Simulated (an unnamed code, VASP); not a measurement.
**Two plane-wave programs on SiAs5**

```
CELL_PARAMETERS angstrom
5.13364 0.00000 0.00000
-2.56682 4.44586 0.00000
0.00000 0.00000 5.09626
ATOMIC_POSITIONS crystal
Si 0.00000 0.00000 0.50000
As 0.71041 0.00000 0.00000
As 0.00000 0.71041 0.00000
As 0.28959 0.28959 0.00000
As 0.33333 0.66667 0.50000
As 0.66667 0.33333 0.50000
```

Change from the starting cell: species swapped into the Hf5Sc type (P-62m, No. 189).

Alike in both runs: functional PBE; k mesh 12 × 12 × 8; occupations gaussian, width 0.1 eV; no spin polarisation.

The unnamed code relaxed the structure, and its values are those at the end. VASP's run is a single point on that final structure, the one shown.

|  | VASP | unnamed code |
| --- | --- | --- |
| version | VASP 6.6.1 | unnamed code |
| potentials or method | VASP PAW PBE potentials, release 64 (Si, As) | scalar-relativistic, plane waves, PAW |
| plane-wave cutoff (eV) | 520 | 420 |
| valence electrons in the cell | 29 | 79 |

```tsv
	VASP	unnamed code	unnamed code less VASP
gap on the k mesh at the Fermi level (eV)	none	none	-
pressure (GPa)	0.1	0.0	-0.12
rms of the force components (eV/Å)	0.017	0.000	-0.0165
```

A gap of «none» marks a metal or a gap that the smearing closes. The functional is the same, so the differences come from potentials, cutoffs and numerics. VASP's potentials hold 29 valence electrons a cell and the unnamed code's 79, so a difference there can come from the potentials and not from the codes.

Cost of the runs:

|  | unnamed code | VASP |
| --- | --- | --- |
| wall time | 236 s | not given |
| run on | 1 thread | 1 core |
| processor | Arm Neoverse V2 | Intel Xeon 6975P-C (Granite Rapids) |
| launch command | `dft run input.yaml --threads 1 --pin off --max-ram 2560MiB --backend cpu --events-out ev --progress --plain --runs-dir out` | `mpirun -np 1 vasp_std > vasp.out` |

Each run was timed once on a shared host, so it is rough. The unnamed code's time covers its whole relaxation, of 6 steps. The unnamed code was a development build. These times show the scale of the cost.
